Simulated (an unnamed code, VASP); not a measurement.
**AlAu2: VASP beside the unnamed code**

INCAR

```
SYSTEM = AlAu2
PREC     = Accurate       ! precision mode
ENCUT    = 520            ! plane-wave cutoff, eV
EDIFF    = 1E-6           ! SCF threshold, eV
ISMEAR   = 0              ! smearing method
SIGMA    = 0.15           ! smearing width, eV
LREAL    = .False.        ! projectors in reciprocal space
LASPH    = .True.         ! aspherical terms in the spheres
NELM     = 100            ! most SCF steps
ALGO     = Fast           ! electronic algorithm
ISIF     = 2              ! what is computed and relaxed
LWAVE    = .False.        ! write WAVECAR
LCHARG   = .False.        ! write CHGCAR
GGA      = CA             ! functional
NBANDS   = 20             ! bands
```

The input KPOINTS:

```
regular mesh
0
Gamma
  16 16 16
  0 0 0
```

File POSCAR:

```
AlAu2
1.0
   -1.6827788245      1.6827788245      4.1734597627
    1.6827788245     -1.6827788245      4.1734597627
    1.6827788245      1.6827788245     -4.1734597627
Al Au
1 2
Direct
    0.0000000000      0.0000000000      0.0000000000
    0.6512674388      0.6512674388      0.0000000000
    0.3487325612      0.3487325612      0.0000000000
```

Input for the unnamed code:

```yaml
crystal:
  lattice:
    - [-1.6827788245, 1.6827788245, 4.1734597627]
    - [1.6827788245, -1.6827788245, 4.1734597627]
    - [1.6827788245, 1.6827788245, -4.1734597627]
  atoms:
    - { symbol: Al, position: [0.0, 0.0, 0.0] }
    - { symbol: Au, position: [0.6512674388, 0.6512674388, 0.0] }
    - { symbol: Au, position: [0.3487325612, 0.3487325612, 0.0] }
basis:
  ecutwfc: 420
kpoints:
  mp_grid: { grid: [16, 16, 16] }
hamiltonian:
  xc: lda
scf:
  occupations: { method: gaussian, width: 0.15 }
output:
  forces: true
  stress: true
  eigenvalues: true
```

Alike in both runs: task single point; functional LDA; k mesh 16 × 16 × 16; occupations gaussian, width 0.15 eV; no spin polarisation.

|  | VASP | unnamed code |
| --- | --- | --- |
| version | VASP 6.6.1 | unnamed code |
| potentials or method | VASP PAW LDA potentials, release 64 (Al, Au) | scalar-relativistic, plane waves, PAW |
| plane-wave cutoff (eV) | 520 | 420 |
| valence electrons in the cell | 25 | 41 |

The unnamed code gave:

* gap on the k mesh at the Fermi level (eV): none
* pressure (GPa): 3.5
* traceless stress, the component that is largest in VASP (GPa): 10.04
* rms of the force components (eV/Å): 0.937

Question: What did VASP give for the same quantities?

Answer: gap on the k mesh at the Fermi level (eV): none; pressure (GPa): 3.9; traceless stress, the component that is largest in VASP (GPa): 10.19; rms of the force components (eV/Å): 0.948.

LDA's correlation is that of Perdew and Zunger in VASP and of Perdew and Wang (1992) in the unnamed code. Atom by atom the forces differ by 0.011 eV/Å (rms over components). A gap of «none» marks a metal or a gap that the smearing closes. VASP's potentials hold 25 valence electrons a cell and the unnamed code's 41, so a difference there can come from the potentials and not from the codes.

Neither program's run includes spin-orbit coupling.

Cost of the runs:

|  | VASP | unnamed code |
| --- | --- | --- |
| wall time | not given | 9.3 s |
| run on | 1 core | 2 threads |
| processor | Intel Xeon 8259CL | Arm Neoverse V1 |
| launch command | `mpirun -np 1 vasp_std > vasp.out` | `dft run input.yaml --threads 2 --pin off --max-ram 4096MiB --backend cpu --events-out ev --progress --plain --runs-dir out` |

Each run was timed once on a host shared with other jobs, which can slow it. A run may also have computed things that aren't shown. The unnamed code was a development build.
